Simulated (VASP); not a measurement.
Here is a VASP 6.6.1 calculation.

The input INCAR:

```
  ALGO = Normal
  EDIFF = 1E-6
  ENCUT = 500
  GGA = PE
  GGA_COMPAT = F
  ISIF = 2
  ISMEAR = 0
  LASPH = T
  LCHARG = T
  LELF = T
  LREAL = F
  LVHAR = T
  LWAVE = F
  NBANDS = 39
  NELM = 120
  PREC = Accurate
  SIGMA = 0.2
```

File KPOINTS:

```
k-points
0
Gamma
  3 3 3
```

POSCAR

```
SnGeP6
1.0
    0.0000000000      4.9645356150      4.9645356150
    4.9645356150      0.0000000000      4.9645356150
    4.9645356150      4.9645356150      0.0000000000
Sn Ge P
1 1 6
Direct
    0.5000000000      0.5000000000      0.5000000000
    0.0000000000      0.0000000000      0.0000000000
    0.7641383660      0.2358616340      0.7641383660
    0.2358616340      0.2358616340      0.7641383660
    0.2358616340      0.7641383660      0.2358616340
    0.2358616340      0.7641383660      0.7641383660
    0.7641383660      0.2358616340      0.2358616340
    0.7641383660      0.7641383660      0.2358616340
```

Potentials or basis: VASP PAW PBE potentials, release 64 (Sn_d, Ge_d, P).

The run is started by

```bash
$ cat potpaw_PBE.64/Sn_d/POTCAR potpaw_PBE.64/Ge_d/POTCAR potpaw_PBE.64/P/POTCAR > POTCAR
$ mpirun -np 1 vasp_std > vasp.out
```

(1) Estimate the pressure.

(2) Estimate the band gap on the k mesh.

Answers

(1) -0.2 GPa.

(2) zero (bands 29 and 30 overlap by 0.22 eV).

Caveat: the k points lie up to 0.37 Å⁻¹ apart; spin-orbit coupling is left out, which moves the levels of the heavy elements.

Cost: the PBE single point behind this (8 atoms in its input) needed 1.7 min of wall time on one MPI rank of Intel Xeon 8481C. The host was shared, so the time is rough.
